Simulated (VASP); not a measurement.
# MnS (Fm-3m) in VASP: single point with PBE

Aim: the single point of MnS with PBE.

Everything below comes from runs of VASP 6.6.1. Logs are shortened: lines on timing, memory, paths and dates and some standing lists are left out, and cuts for length are marked.

**1. The cell of the first run**

The structure is cubic, space group Fm-3m (No. 225). Conventional cell: a = 4.691 Å, b = 4.691 Å, c = 4.691 Å, α = 90.00°, β = 90.00°, γ = 90.00°. Mn (site symmetry m-3m) has 6 S at 2.35 Å within 3.1 Å. S (site symmetry m-3m) has 6 Mn at 2.35 Å within 3.1 Å.

**2. Single point, PBE**

File INCAR:

```
SYSTEM = MnS
  PREC = Accurate
  ENCUT = 500
  EDIFF = 1E-6
  ISMEAR = 0
  SIGMA = 0.1
  LREAL = .False.
  LASPH = .True.
  NELM = 120
  ALGO = Normal
  ISIF = 2
  LWAVE = .False.
  LCHARG = .False.
  GGA = PE
  NBANDS = 16
  GGA_COMPAT = .False.
```

File KPOINTS:

```
Automatic mesh
0
Gamma
  6 6 6
  0 0 0
```

File POSCAR:

```
MnS
1.0
    0.0000000000      2.3456649953      2.3456649953
    2.3456649953      0.0000000000      2.3456649953
    2.3456649953      2.3456649953      0.0000000000
Mn S
1 1
Direct
    0.0000000000      0.0000000000      0.0000000000
    0.5000000000      0.5000000000      0.5000000000
```

Potentials or basis: VASP PAW PBE potentials, release 64 (Mn_pv, S).

Run with:

```console
$ cat potpaw_PBE.64/Mn_pv/POTCAR potpaw_PBE.64/S/POTCAR > POTCAR
$ mpirun -np 1 vasp_std > vasp.out
```

OUTCAR:

```text
SYSTEM = MnS
   PREC = Accurate
   ENCUT = 500
   EDIFF = 1E-6
   ISMEAR = 0
   LREAL = .False.
   LASPH = .True.
   NELM = 120
   ISIF = 2
   GGA = PE

 ion  position               nearest neighbor table
   1  0.000  0.000  0.000-   2 2.35   2 2.35   2 2.35   2 2.35   2 2.35   2 2.35
   2  0.500  0.500  0.500-   1 2.35   1 2.35   1 2.35   1 2.35   1 2.35   1 2.35

  LATTYP: Found a face centered cubic cell.
 ALAT       =     4.6913299906

  Lattice vectors:

 A1 = (   0.0000000000,   2.3456649953,   2.3456649953)
 A2 = (   2.3456649953,   0.0000000000,   2.3456649953)
 A3 = (   2.3456649953,   2.3456649953,   0.0000000000)

Analysis of symmetry for initial positions (statically):
=====================================================================
 Subroutine PRICEL returns:
 Original cell was already a primitive cell.

 Routine SETGRP: Setting up the symmetry group for a
 face centered cubic supercell.

 Subroutine GETGRP returns: Found 48 space group operations
 (whereof 48 operations were pure point group operations)
 out of a pool of 48 trial point group operations.

The static configuration has the point symmetry O_h .

Analysis of symmetry for dynamics (positions and initial velocities):
=====================================================================
 Subroutine PRICEL returns:
 Original cell was already a primitive cell.

 Routine SETGRP: Setting up the symmetry group for a
 face centered cubic supercell.

 Subroutine GETGRP returns: Found 48 space group operations
 (whereof 48 operations were pure point group operations)
 out of a pool of 48 trial point group operations.

The dynamic configuration has the point symmetry O_h .

 Subroutine INISYM returns: Found 48 space group operations
 (whereof 48 operations are pure point group operations),
 and found     1 'primitive' translations

----------------------------------------------------------------------------------------

                                     Primitive cell

  volume of cell :      25.8124

  direct lattice vectors                    reciprocal lattice vectors
     0.000000000  2.345664995  2.345664995    -0.213159169  0.213159169  0.213159169
     2.345664995  0.000000000  2.345664995     0.213159169 -0.213159169  0.213159169
     2.345664995  2.345664995  0.000000000     0.213159169  0.213159169 -0.213159169

  length of vectors
     3.317271249  3.317271249  3.317271249     0.369202510  0.369202510  0.369202510

  position of ions in fractional coordinates (direct lattice)
     0.000000000  0.000000000  0.000000000
     0.500000000  0.500000000  0.500000000

  ion indices of the primitive-cell ions
   primitive index   ion index
                 1           1
                 2           2

----------------------------------------------------------------------------------------

 KPOINTS: Automatic mesh

Automatic generation of k-mesh.
 Grid dimensions read from file:
 generate k-points for:    6    6    6

 Generating k-lattice:

  Cartesian coordinates                     Fractional coordinates (reciprocal lattice)
    -0.035526528  0.035526528  0.035526528     0.166666667  0.000000000  0.000000000
     0.035526528 -0.035526528  0.035526528     0.000000000  0.166666667  0.000000000
     0.035526528  0.035526528 -0.035526528     0.000000000  0.000000000  0.166666667

  Length of vectors
     0.061533752  0.061533752  0.061533752

  Shift w.r.t. Gamma in fractional coordinates (k-lattice)
     0.000000000  0.000000000  0.000000000

 Subroutine IBZKPT returns following result:
 ===========================================

 Found     16 irreducible k-points:

 Following reciprocal coordinates:
            Coordinates               Weight
  0.000000  0.000000  0.000000      1.000000
  0.166667  0.000000  0.000000      8.000000
  0.333333  0.000000  0.000000      8.000000
  0.500000  0.000000  0.000000      4.000000
  0.166667  0.166667  0.000000      6.000000
  0.333333  0.166667  0.000000     24.000000
[... 8 lines left out ...]
 -0.333333  0.333333  0.166667     24.000000
 -0.333333  0.500000  0.166667     12.000000
   k-points           NKPTS =     16   k-points in BZ     NKDIM =     16   number of bands    NBANDS=     16
   number of dos      NEDOS =    301   number of ions     NIONS =      2
   total plane-waves  NPLWV =  13824
   dimension x,y,z NGX =    24 NGY =   24 NGZ =   24
   dimension x,y,z NGXF=    48 NGYF=   48 NGZF=   48
   ions per type =               1   1
   NGX,Y,Z   is equivalent  to a cutoff of  12.03, 12.03, 12.03 a.u.
   NGXF,Y,Z  is equivalent  to a cutoff of  24.06, 24.06, 24.06 a.u.
 SYSTEM =  MnS
   PREC   = accura    normal or accurate (medium, high low for compatibility)
   ISTART =      0    job   : 0-new  1-cont  2-samecut
   ICHARG =      2    charge: 1-file 2-atom 10-const
   ISPIN  =      1    spin polarized calculation?
   LNONCOLLINEAR =      F non collinear calculations
   LSORBIT =      F    spin-orbit coupling
   LASPH  =      T    aspherical Exc in radial PAW
   ENCUT  =  500.0 eV  36.75 Ry    6.06 a.u.   6.05  6.05  6.05*2*pi/ulx,y,z
   NELM   =    120;   NELMIN=  2; NELMDL= -5     # of ELM steps
   EDIFF  = 0.1E-05   stopping-criterion for ELM
   LREAL  =      F    real-space projection
   EDIFFG = 0.1E-04   stopping-criterion for IOM
   NSW    =      0    number of steps for IOM
   IBRION =     -1    ionic relax: 0-MD 1-quasi-New 2-CG
   NFREE  =      0    steps in history (QN), initial steepest desc. (CG)
   ISIF   =      2    stress and relaxation
   ISYM   =      2    0-nonsym 1-usesym 2-fastsym
   POTIM  = 0.5000    time-step for ionic-motion
   TEBEG  =    0.0;   TEEND  =   0.0 temperature during run
   PSTRESS=    0.0 pullay stress
   NELECT =      19.0000    total number of electrons
   NUPDOWN=      -1.0000    fix difference up-down
   EMIN   =  10.00;   EMAX   =-10.00  energy-range for DOS
   EFERMI =   0.00;   METHOD = LEGACY
   ISMEAR =     0;   SIGMA  =   0.10  broadening in eV -4-tet -1-fermi 0-gaus
   EFERMI_NEDOS =   21; number of points for ismear=-14 and -15
   IALGO  =     38    algorithm
   IMIX   =      4    mixing-type and parameters
     AMIX     =   0.40;   BMIX     =  1.00
     AMIX_MAG =   1.60;   BMIX_MAG =  1.00
  volume/ion in A,a.u.               =      12.91        87.10
  Fermi-wavevector in a.u.,A,eV,Ry     =   1.478144  2.793287 29.727497  2.184909
  Thomas-Fermi vector in A             =   2.592461
   LORBIT       =      0    0 simple, 1 ext, 2 COOP (PROOUT), +10 PAW based schemes
   GGA     = PE    functional components
   LHFCALC =     F    Hartree Fock is set to
   AEXX    =    0.0000 exact exchange contribution
   IVDW    =     0    specifies the selected vdW correction
   LEPSILON=     F    determine dielectric tensor
   LRPA    =     F    only Hartree local field effects (RPA)
 non-spin polarized calculation
 Gauss-broadening in eV      SIGMA  =   0.10
  energy-cutoff  :      500.00
  volume of cell :       25.81
 maximum number of plane-waves:       662
   NGX = 13   NGY = 13   NGZ = 13

 number of electron      18.9999990 magnetization

 Free energy of the ion-electron system (eV)
  ---------------------------------------------------
  ext. energy  EPLUGINS =         0.00000000
  ---------------------------------------------------
  free energy    TOTEN  =       -12.82532358 eV

  energy without entropy =      -12.78541387  energy(sigma->0) =      -12.80536872

 E-fermi :  10.0111     XC(G=0): -12.3462

 val. band max:       10.0106168132   @ k =  -0.3333   0.3333   0.1667
 cond. band min:      10.0215543912   @ k =   0.5000   0.5000   0.0000
 fundamental gap:      0.0109375781
 Fermi energy:        10.0110737138

 k-point     1 :       0.0000    0.0000    0.0000
  band No.  band energies     occupation
      1     -37.9253      2.00000
      2     -37.9253      2.00000
      3     -37.9253      2.00000
      4      -6.4872      2.00000
      5       8.2522      2.00000
      6       8.2522      2.00000
[... 8 lines left out ...]
     15      20.4682      0.00000
     16      20.4682      0.00000

 k-point     2 :       0.1667    0.0000    0.0000
  band No.  band energies     occupation
      1     -37.9363      2.00000
      2     -37.9267      2.00000
      3     -37.9267      2.00000
      4      -6.0694      2.00000
      5       5.8229      2.00000
      6       6.5836      2.00000
[... 8 lines left out ...]
     15      20.0744      0.00000
     16      20.0744      0.00000

 k-point     3 :       0.3333    0.0000    0.0000
  band No.  band energies     occupation
      1     -37.9580      2.00000
      2     -37.9295      2.00000
      3     -37.9295      2.00000
      4      -5.0059      2.00000
      5       2.9476      2.00000
      6       5.4219      2.00000
[... 8 lines left out ...]
     15      17.9091      0.00000
     16      21.6497      0.00000

 k-point     4 :       0.5000    0.0000    0.0000
  band No.  band energies     occupation
      1     -37.9689      2.00000
      2     -37.9309      2.00000
      3     -37.9309      2.00000
      4      -4.2429      2.00000
      5       1.5225      2.00000
      6       5.0199      2.00000
[... 8 lines left out ...]
     15      16.5448      0.00000
     16      23.9816      0.00000

 k-point     5 :       0.1667    0.1667    0.0000
  band No.  band energies     occupation
      1     -37.9355      2.00000
      2     -37.9293      2.00000
      3     -37.9293      2.00000
      4      -5.9477      2.00000
      5       5.2394      2.00000
      6       6.9087      2.00000
[... 8 lines left out ...]
     15      19.3829      0.00000
     16      20.2527      0.00000

 k-point     6 :       0.3333    0.1667    0.0000
  band No.  band energies     occupation
      1     -37.9513      2.00000
      2     -37.9327      2.00000
      3     -37.9325      2.00000
      4      -5.1436      2.00000
      5       3.6208      2.00000
      6       5.4409      2.00000
[... 8 lines left out ...]
     15      19.2720      0.00000
     16      19.8576      0.00000

 k-point     7 :       0.5000    0.1667    0.0000
  band No.  band energies     occupation
      1     -37.9642      2.00000
      2     -37.9371      2.00000
      3     -37.9335      2.00000
      4      -4.2424      2.00000
      5       2.1116      2.00000
      6       4.5856      2.00000
[... 8 lines left out ...]
     15      18.6039      0.00000
     16      20.7020      0.00000

 k-point     8 :      -0.3333    0.1667    0.0000
  band No.  band energies     occupation
      1     -37.9608      2.00000
      2     -37.9385      2.00000
      3     -37.9309      2.00000
      4      -4.4601      2.00000
      5       2.4682      2.00000
      6       4.7174      2.00000
[... 8 lines left out ...]
     15      17.8610      0.00000
     16      20.9330      0.00000

 k-point     9 :      -0.1667    0.1667    0.0000
  band No.  band energies     occupation
      1     -37.9465      2.00000
      2     -37.9337      2.00000
      3     -37.9275      2.00000
      4      -5.4479      2.00000
      5       4.2700      2.00000
      6       5.6843      2.00000
[... 8 lines left out ...]
     15      19.1811      0.00000
     16      19.9117      0.00000

 k-point    10 :       0.3333    0.3333    0.0000
  band No.  band energies     occupation
      1     -37.9548      2.00000
      2     -37.9372      2.00000
      3     -37.9372      2.00000
      4      -4.7729      2.00000
      5       3.1824      2.00000
      6       6.2113      2.00000
[... 8 lines left out ...]
     15      21.9398      0.00000
     16      21.9398      0.00000

 k-point    11 :       0.5000    0.3333    0.0000
  band No.  band energies     occupation
      1     -37.9602      2.00000
      2     -37.9437      2.00000
      3     -37.9387      2.00000
      4      -4.1981      2.00000
      5       2.8781      2.00000
      6       4.6590      2.00000
[... 8 lines left out ...]
     15      20.9922      0.00000
     16      22.2566      0.00000

 k-point    12 :      -0.3333    0.3333    0.0000
  band No.  band energies     occupation
      1     -37.9545      2.00000
      2     -37.9530      2.00000
      3     -37.9355      2.00000
      4      -4.0175      2.00000
      5       2.9796      2.00000
      6       3.5299      2.00000
[... 8 lines left out ...]
     15      19.4490      0.00000
     16      20.5324      0.00000

 k-point    13 :       0.5000    0.5000    0.0000
  band No.  band energies     occupation
      1     -37.9639      2.00000
      2     -37.9412      2.00000
      3     -37.9412      2.00000
      4      -4.1558      2.00000
      5       2.7326      2.00000
      6       6.0564      2.00000
[... 8 lines left out ...]
     15      23.8082      0.00000
     16      25.7719      0.00000

 k-point    14 :       0.5000    0.3333    0.1667
  band No.  band energies     occupation
      1     -37.9570      2.00000
      2     -37.9425      2.00000
      3     -37.9348      2.00000
      4      -4.4392      2.00000
      5       2.9565      2.00000
      6       4.7123      2.00000
[... 8 lines left out ...]
     15      17.8672      0.00000
     16      22.2582      0.00000

 k-point    15 :      -0.3333    0.3333    0.1667
  band No.  band energies     occupation
      1     -37.9585      2.00000
      2     -37.9472      2.00000
      3     -37.9374      2.00000
      4      -4.0169      2.00000
      5       2.7637      2.00000
      6       3.9831      2.00000
[... 8 lines left out ...]
     15      19.5518      0.00000
     16      20.0969      0.00000

 k-point    16 :      -0.3333    0.5000    0.1667
  band No.  band energies     occupation
      1     -37.9583      2.00000
      2     -37.9469      2.00000
      3     -37.9418      2.00000
      4      -3.9923      2.00000
      5       3.1413      2.00000
      6       4.3884      2.00000
[... 8 lines left out ...]
     15      20.3070      0.00000
     16      21.3621      0.00000

------------------------ aborting loop because EDIFF is reached ----------------------------------------

  FORCE on cell =-STRESS in cart. coord.  units (eV):
  Direction    XX          YY          ZZ          XY          YZ          ZX
  --------------------------------------------------------------------------------------
  -------------------------------------------------------------------------------------
  Total        0.0115481      0.0115481      0.0115481     -0.0000000      0.0000000     -0.0000000
  in kB        0.7167945      0.7167945      0.7167945     -0.0000000      0.0000000     -0.0000000
  external PRESSURE =       0.7167945 kB  Pullay stress =       0.0000000 kB

 VOLUME and BASIS-vectors are now :
 -----------------------------------------------------------------------------
  energy-cutoff  :      500.00
  volume of cell :       25.81
      direct lattice vectors                 reciprocal lattice vectors
     0.000000000  2.345664995  2.345664995    -0.213159169  0.213159169  0.213159169
     2.345664995  0.000000000  2.345664995     0.213159169 -0.213159169  0.213159169
     2.345664995  2.345664995  0.000000000     0.213159169  0.213159169 -0.213159169

 POSITION                                       TOTAL-FORCE (eV/Angst)
 -----------------------------------------------------------------------------------
      0.00000      0.00000      0.00000        -0.000000      0.000000      0.000000
      2.34566      2.34566      2.34566         0.000000     -0.000000     -0.000000
 -----------------------------------------------------------------------------------
    total drift:                                0.000000     -0.000000     -0.000000

  FREE ENERGIE OF THE ION-ELECTRON SYSTEM (eV)
  ---------------------------------------------------
  free  energy   TOTEN  =       -12.8253235794 eV

  energy  without entropy=      -12.7854138698  energy(sigma->0) =      -12.80536872
```

Wall time 3.8 s (1 thread of Intel Xeon 8481C, shared host); peak memory 0.14 GiB.

What came out:

```
Free energy            : -12.8253 eV
Pressure               : 0.1 GPa
Band gap on the k mesh : zero (an odd number of electrons rules out a gap without spin polarisation)
```

Levels at points of the mesh, in eV from the Fermi level:
```csv
k point,band 6,band 7,band 8,band 9,band 10,band 11,band 12,band 13
"(0.00, 0.00, 0.00)",-1.76,-1.76,-1.67,-1.67,-1.67,-1.50,-1.50,5.49
"(0.50, 0.00, 0.00)",-4.99,-4.99,-0.31,-0.31,0.17,3.36,3.36,3.69
"(0.50, 0.50, 0.00)",-3.95,-3.95,-3.09,-0.91,0.01,0.01,0.69,3.02
```

Caveat: the k points lie up to 0.39 Å⁻¹ apart, too coarse for converged energies and pressures of a metal; an odd number of electrons without spin polarisation forces a metal; a magnetic or distorted state may lie lower; the run has no spin polarisation; semilocal functionals often make such compounds metallic where correlation or magnetic order opens a gap, which also shifts bond lengths.
